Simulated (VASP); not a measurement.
# NbCd3 (Pm-3m) in VASP: a series of runs, part 2 of 2

VASP 6.6.1. The steps go on from the part before.

## Step 3: Electric field gradients, PBE

Contents of INCAR:

```
SYSTEM = NbCd3
  PREC = Accurate
  ENCUT = 400
  EDIFF = 1E-8
  ISMEAR = -1
  SIGMA = 0.05
  LREAL = .False.
  LASPH = .True.
  NELM = 120
  ALGO = Normal
  ISIF = 2
  LWAVE = .False.
  LCHARG = .False.
  GGA = PE
  LEFG = .True.
  NBANDS = 32
  GGA_COMPAT = .False.
```

Contents of KPOINTS:

```
Automatic mesh
0
Gamma
  8 8 8
  0 0 0
```

Contents of POSCAR:

```
NbCd3
1.0
    4.2150000000      0.0000000000      0.0000000000
    0.0000000000      4.2150000000      0.0000000000
    0.0000000000      0.0000000000      4.2150000000
Nb Cd
1 3
Direct
    0.0000000000      0.0000000000      0.0000000000
    0.0000000000      0.5000000000      0.5000000000
    0.5000000000      0.0000000000      0.5000000000
    0.5000000000      0.5000000000      0.0000000000
```

Potentials or basis: VASP PAW PBE potentials, release 64 (Nb_sv, Cd).

The run is started by

```
$ cat potpaw_PBE.64/Nb_sv/POTCAR potpaw_PBE.64/Cd/POTCAR > POTCAR
$ mpirun -np 1 vasp_std > vasp.out
```

OUTCAR:

```text
SYSTEM = NbCd3
   PREC = Accurate
   ENCUT = 400
   EDIFF = 1E-8
   ISMEAR = -1
   LREAL = .False.
   LASPH = .True.
   NELM = 120
   ISIF = 2
   GGA = PE

 ion  position               nearest neighbor table
   1  0.000  0.000  0.000-   2 2.98   3 2.98   4 2.98   2 2.98   3 2.98   2 2.98   4 2.98   2 2.98
                             3 2.98   4 2.98   3 2.98   4 2.98
   2  0.000  0.500  0.500-   1 2.98   3 2.98   4 2.98   1 2.98   4 2.98   1 2.98   3 2.98   1 2.98
                             3 2.98   4 2.98   4 2.98   3 2.98
   3  0.500  0.000  0.500-   1 2.98   2 2.98   4 2.98   1 2.98   4 2.98   2 2.98   4 2.98   4 2.98
                             1 2.98   2 2.98   1 2.98   2 2.98
   4  0.500  0.500  0.000-   1 2.98   2 2.98   3 2.98   2 2.98   3 2.98   1 2.98   3 2.98   3 2.98
                             1 2.98   2 2.98   2 2.98   1 2.98

  LATTYP: Found a simple cubic cell.
 ALAT       =     4.2150000000

  Lattice vectors:

 A1 = (   4.2150000000,   0.0000000000,   0.0000000000)
 A2 = (   0.0000000000,   4.2150000000,   0.0000000000)
 A3 = (   0.0000000000,   0.0000000000,   4.2150000000)

Analysis of symmetry for initial positions (statically):
=====================================================================
 Subroutine PRICEL returns:
 Original cell was already a primitive cell.

 Routine SETGRP: Setting up the symmetry group for a
 simple cubic supercell.

 Subroutine GETGRP returns: Found 48 space group operations
 (whereof 48 operations were pure point group operations)
 out of a pool of 48 trial point group operations.

The static configuration has the point symmetry O_h .

Analysis of symmetry for dynamics (positions and initial velocities):
=====================================================================
 Subroutine PRICEL returns:
 Original cell was already a primitive cell.

 Routine SETGRP: Setting up the symmetry group for a
 simple cubic supercell.

 Subroutine GETGRP returns: Found 48 space group operations
 (whereof 48 operations were pure point group operations)
 out of a pool of 48 trial point group operations.

The dynamic configuration has the point symmetry O_h .

 Subroutine INISYM returns: Found 48 space group operations
 (whereof 48 operations are pure point group operations),
 and found     1 'primitive' translations

----------------------------------------------------------------------------------------

                                     Primitive cell

  volume of cell :      74.8846

  direct lattice vectors                    reciprocal lattice vectors
     4.215000000  0.000000000  0.000000000     0.237247924  0.000000000  0.000000000
     0.000000000  4.215000000  0.000000000     0.000000000  0.237247924  0.000000000
     0.000000000  0.000000000  4.215000000     0.000000000  0.000000000  0.237247924

  length of vectors
     4.215000000  4.215000000  4.215000000     0.237247924  0.237247924  0.237247924

  position of ions in fractional coordinates (direct lattice)
     0.000000000  0.000000000  0.000000000
     0.000000000  0.500000000  0.500000000
     0.500000000  0.000000000  0.500000000
[... 96 lines left out ...]
   EFERMI_NEDOS =   21; number of points for ismear=-14 and -15
   IALGO  =     38    algorithm
   IMIX   =      4    mixing-type and parameters
     AMIX     =   0.40;   BMIX     =  1.00
     AMIX_MAG =   1.60;   BMIX_MAG =  1.00
  volume/ion in A,a.u.               =      18.72       126.34
  Fermi-wavevector in a.u.,A,eV,Ry     =   1.421268  2.685807 27.483802  2.020002
  Thomas-Fermi vector in A             =   2.542096
   LORBIT       =      0    0 simple, 1 ext, 2 COOP (PROOUT), +10 PAW based schemes
   GGA     = PE    functional components
   LHFCALC =     F    Hartree Fock is set to
   AEXX    =    0.0000 exact exchange contribution
   IVDW    =     0    specifies the selected vdW correction
   LEPSILON=     F    determine dielectric tensor
   LRPA    =     F    only Hartree local field effects (RPA)
 non-spin polarized calculation
  energy-cutoff  :      400.00
  volume of cell :       74.88
 maximum number of plane-waves:      1382
 NGX is ok and might be reduce to    28

 number of electron      49.0000081 magnetization

 Free energy of the ion-electron system (eV)
  ---------------------------------------------------
  ext. energy  EPLUGINS =         0.00000000
  ---------------------------------------------------
  free energy    TOTEN  =       -11.76172587 eV

  energy without entropy =      -11.74594692  energy(sigma->0) =      -11.75383639

 E-fermi :   5.2520     XC(G=0): -11.9535

 val. band max:        5.2391068013   @ k =   0.3750   0.2500   0.1250
 cond. band min:       5.3359404070   @ k =   0.2500   0.2500   0.1250
 fundamental gap:      0.0968336057
 Fermi energy:         5.2519547259

 k-point     1 :       0.0000    0.0000    0.0000
  band No.  band energies     occupation
      1     -49.6065      2.00000
      2     -25.6791      2.00000
      3     -25.6791      2.00000
      4     -25.6791      2.00000
      5      -4.4643      2.00000
      6      -4.2295      2.00000
[... 829 lines left out ...]
     31      11.6672      0.00000
     32      13.1104      0.00000

 [... further k-points ...]

------------------------ aborting loop because EDIFF is reached ----------------------------------------

  FORCE on cell =-STRESS in cart. coord.  units (eV):
  Direction    XX          YY          ZZ          XY          YZ          ZX
  --------------------------------------------------------------------------------------
  -------------------------------------------------------------------------------------
  Total        3.2007164      3.2007164      3.2007164      0.0000000      0.0000000     -0.0000000
  in kB       68.4802033     68.4802033     68.4802033      0.0000000      0.0000000     -0.0000000
  external PRESSURE =      68.4802033 kB  Pullay stress =       0.0000000 kB

 VOLUME and BASIS-vectors are now :
 -----------------------------------------------------------------------------
  energy-cutoff  :      400.00
  volume of cell :       74.88
      direct lattice vectors                 reciprocal lattice vectors
     4.215000000  0.000000000  0.000000000     0.237247924  0.000000000  0.000000000
     0.000000000  4.215000000  0.000000000     0.000000000  0.237247924  0.000000000
     0.000000000  0.000000000  4.215000000     0.000000000  0.000000000  0.237247924

 POSITION                                       TOTAL-FORCE (eV/Angst)
 -----------------------------------------------------------------------------------
      0.00000      0.00000      0.00000         0.000000      0.000000      0.000000
      0.00000      2.10750      2.10750         0.000000      0.000000      0.000000
      2.10750      0.00000      2.10750         0.000000      0.000000      0.000000
      2.10750      2.10750      0.00000         0.000000      0.000000      0.000000
 -----------------------------------------------------------------------------------
    total drift:                                0.000000      0.000000      0.000000

  FREE ENERGIE OF THE ION-ELECTRON SYSTEM (eV)
  ---------------------------------------------------
  free  energy   TOTEN  =       -11.7617258672 eV

  energy  without entropy=      -11.7459469183  energy(sigma->0) =      -11.75383639

 Electric field gradients (V/A^2)
---------------------------------------------------------------------
 ion       V_xx      V_yy      V_zz      V_xy      V_xz      V_yz
---------------------------------------------------------------------
   1      -0.000     0.000    -0.000    -0.000     0.000     0.000
   2     112.372   -56.186   -56.186    -0.000    -0.000    -0.000
   3     -56.186   112.372   -56.186    -0.000    -0.000    -0.000
   4     -56.186   -56.186   112.372    -0.000     0.000     0.000
---------------------------------------------------------------------

 Electric field gradients after diagonalization (V/A^2)
 (convention: |V_zz| > |V_xx| > |V_yy|)
----------------------------------------------------------------------
 ion       V_xx      V_yy      V_zz     asymmetry (V_yy - V_xx)/ V_zz
----------------------------------------------------------------------
   1       0.000    -0.000    -0.000       0.124
   2     -56.186   -56.186   112.372       0.000
   3     -56.186   -56.186   112.372       0.000
   4     -56.186   -56.186   112.372       0.000
----------------------------------------------------------------------

           NMR quadrupolar parameters

 Cq : quadrupolar parameter    Cq=e*Q*V_zz/h
 eta: asymmetry parameters     (V_yy - V_xx)/ V_zz
 Q  : nuclear electric quadrupole moment in mb (millibarn)
----------------------------------------------------------------------
 ion       Cq(MHz)       eta       Q (mb)
----------------------------------------------------------------------
   1      -0.000       0.124       1.000
   2       0.272       0.000       1.000
   3       0.272       0.000       1.000
   4       0.272       0.000       1.000
----------------------------------------------------------------------
```

stdout:

```text
POSCAR found type information on POSCAR NbCd
 POSCAR found :  2 types and       4 ions
 scaLAPACK will be used
 LDA part: xc-table for (Slater+PW92), standard interpolation
 POSCAR, INCAR and KPOINTS ok, starting setup
 FFT: planning ... GRIDC
 FFT: planning ... GRID_SOFT
 FFT: planning ... GRID
 WAVECAR not read
 entering main loop
ion   1

ion   2

ion   3

ion   4
```

It took 44 s on 1 thread of Intel Xeon 8481C, shared host; peak memory 0.19 GiB.

Results:

* Free energy: -11.7617 eV
* Pressure: 6.8 GPa
* Band gap on the k mesh: zero (an odd number of electrons rules out a gap without spin polarisation)
* Largest electric field gradient by atom: Nb +0.0; Cd +112.4 V/Å²

Electric field gradients, principal values (V/Å²):
```
atom    least   middle  greatest (by size)
1 Nb    0.000    0.000               0.000
2 Cd  -56.186  -56.186             112.372
3 Cd  -56.186  -56.186             112.372
4 Cd  -56.186  -56.186             112.372
```

Caveat: the cell stands under pressure; without QUAD_EFG the Cq values of the log hold for a quadrupole moment of 1 mb, not for the nuclei.

The gap in the log of VASP goes by the Fermi energy; the results here count the filled bands.